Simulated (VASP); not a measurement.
Input of a VASP 6.6.1 run:

POSCAR

```
TePb
1.0
    0.2429664617      3.7795855017      3.7795855017
    3.7795855017      0.2429664617      3.7795855017
    3.7795855017      3.7795855017      0.2429664617
Pb Te
1 1
Direct
    0.0048222382      0.0048222382      0.0048222382
    0.2451777618      0.2451777618      0.2451777618
```

The input INCAR.step1:

```
SYSTEM = TePb
PREC = Accurate ; ENCUT = 400
EDIFF = 1E-5 ; ISMEAR = 0
SIGMA = 0.01 ; LREAL = .FALSE.
LASPH = .TRUE. ; NELM = 120
ALGO = Normal ; ISIF = 2
LWAVE = .TRUE. ; LCHARG = .FALSE.
GGA = PE ; NBANDS = 17
GGA_COMPAT = .FALSE.
```

Contents of INCAR.step2:

```
SYSTEM = TePb
PREC = Accurate ; ENCUT = 400
EDIFF = 1E-6 ; ISMEAR = 0
SIGMA = 0.01 ; LREAL = .FALSE.
LASPH = .TRUE. ; NELM = 120
ALGO = Normal ; ISIF = 2
LWAVE = .FALSE. ; LCHARG = .FALSE.
GGA = PE ; LHFCALC = .TRUE.
HFSCREEN = 0.2079 ; PRECFOCK = Normal
ISTART = 1 ; NBANDS = 17
GGA_COMPAT = .FALSE.
```

File KPOINTS:

```
regular mesh
0
G
  4 4 4
  0 0 0
```

Potentials or basis: VASP PAW PBE potentials, release 64 (Pb_d, Te).

Run with:

```sh
$ cat potpaw_PBE.64/Pb_d/POTCAR potpaw_PBE.64/Te/POTCAR > POTCAR
$ cp INCAR.step1 INCAR
$ mpirun -np 1 vasp_std > vasp.out
$ cp INCAR.step2 INCAR
$ mpirun -np 1 vasp_std > vasp.out
```

Q: What does it give for the pressure?

A: -0.6 GPa.

Q: Predict the band gap on the k mesh.

A: 1.15 eV (least direct gap 1.77 eV).

Q: Estimate the largest force.

A: 0.049 eV/Å.

Stress tensor (GPa, compression positive):
```
-0.63  0.25  0.25
 0.25 -0.63  0.25
 0.25  0.25 -0.63
```

Caveat: the cell differs from its parent crystal (epitaxial 111 strain -2.9%); the structure was generated, so it needn't be the stable form of TePb; the PAW data sets were made with another functional, which shifts forces and pressure a little; spin-orbit coupling is left out, which moves the levels of the heavy elements. A k mesh can miss the band edges.

Timing: the HSE06 single point behind this (2 atoms in its input) needed 23 min on one MPI rank of virtual AMD Turin. The host was shared with other jobs.
